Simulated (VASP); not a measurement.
# SiB: single point with PBE

SiB:

```xyz
2
Lattice="1.5293 0.8829 2.4896 -1.5293 0.8829 2.4896 0.0000 -1.7658 2.4896" Properties=species:S:1:pos:R:3 pbc="T T T"
Si    0.0000    0.0000    0.0000
B     0.0000    0.0000    3.7344
```

The cell was generated, and may not be a known phase.

```json
{
  "Program": "VASP 6.6.1",
  "Task": "single point",
  "Functional": "PBE",
  "Potentials or basis": "VASP PAW PBE potentials, release 64 (Si, B)",
  "Cutoff": "500 eV",
  "k mesh": "6 × 6 × 6",
  "Occupations": "gaussian, width 0.2 eV",
  "Spin": "no spin polarisation"
}
```

| Quantity | Value |
| --- | --- |
| Pressure | 0.0 GPa |
| Band gap on the k mesh | zero (an odd number of electrons rules out a gap without spin polarisation) |

Stress tensor (GPa, compression positive):
```
-0.17  0.00  0.00
 0.00 -0.17  0.00
 0.00  0.00  0.27
```

Levels at points of the mesh, in eV from the Fermi level:
```csv
k point,band 1,band 2,band 3,band 4,band 5,band 6
"(0.00, 0.00, 0.00)",-15.15,1.69,1.69,1.76,8.46,8.46
"(0.50, 0.00, 0.00)",-9.96,-9.65,1.05,1.08,4.28,4.31
"(0.50, 0.50, 0.00)",-8.17,-7.86,-2.76,-2.71,-0.29,2.92
"(0.50, 0.50, 0.50)",-9.93,-9.62,1.03,1.03,4.24,4.24
```

Run time: 8.5 s on 1 thread of Intel Xeon 8259CL, on a shared host, peak memory 0.13 GiB.

Caveat: the k points lie up to 0.42 Å⁻¹ apart, too coarse for converged energies and pressures of a metal; an odd number of electrons without spin polarisation forces a metal; a magnetic or distorted state may lie lower.
